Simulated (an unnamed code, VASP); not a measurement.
# One calculation of SnSe, two programs

```
Sn Se
1.0
    -2.13744    2.13744    3.03033
     2.13744   -2.13744    3.03033
     2.13744    2.13744   -3.03033
Sn Se
1 1
Direct
  0.25785 0.25785 0.00000
  0.74215 0.74215 0.00000
```

Alike in both runs: functional PBE; k mesh 6 × 6 × 6; occupations gaussian, width 0.1 eV; no spin polarisation.

The unnamed code relaxed the structure, and its values are those at the end. VASP's run is a single point on that final structure, the one shown.

|  | VASP | unnamed code |
| --- | --- | --- |
| version | VASP 6.6.1 | unnamed code |
| potentials or method | VASP PAW PBE potentials, release 64 (Sn_d, Se) | scalar-relativistic, plane waves, PAW |
| plane-wave cutoff (eV) | 520 | 420 |
| valence electrons in the cell | 20 | 30 |

|  | VASP | unnamed code | unnamed code less VASP |
| --- | --- | --- | --- |
| gap on the k mesh at the Fermi level (eV) | 0.56 | 0.56 | -0.002 |
| least direct gap on the mesh (eV) | 0.56 | 0.56 | -0.002 |
| pressure (GPa) | 0.0 | 0.0 | 0.00 |

VASP's potentials hold 20 valence electrons a cell and the unnamed code's 30, so a difference there can come from the potentials and not from the codes.

Cost of the runs:

|  | unnamed code | VASP |
| --- | --- | --- |
| wall time | 32 s | not given |
| run on | 1 thread | 1 core |
| processor | Arm Neoverse V1 | Intel Xeon 8259CL |
| launch command | `dft run input.yaml --threads 1 --pin off --max-ram 2560MiB --backend cpu --events-out ev --progress --plain --runs-dir out` | `mpirun -np 1 vasp_std > vasp.out` |

Each time is that of a single run on a host shared with other jobs, which can slow it. The unnamed code's time covers its whole relaxation, of 10 steps. The unnamed code was a development build. These times show the scale of the cost.
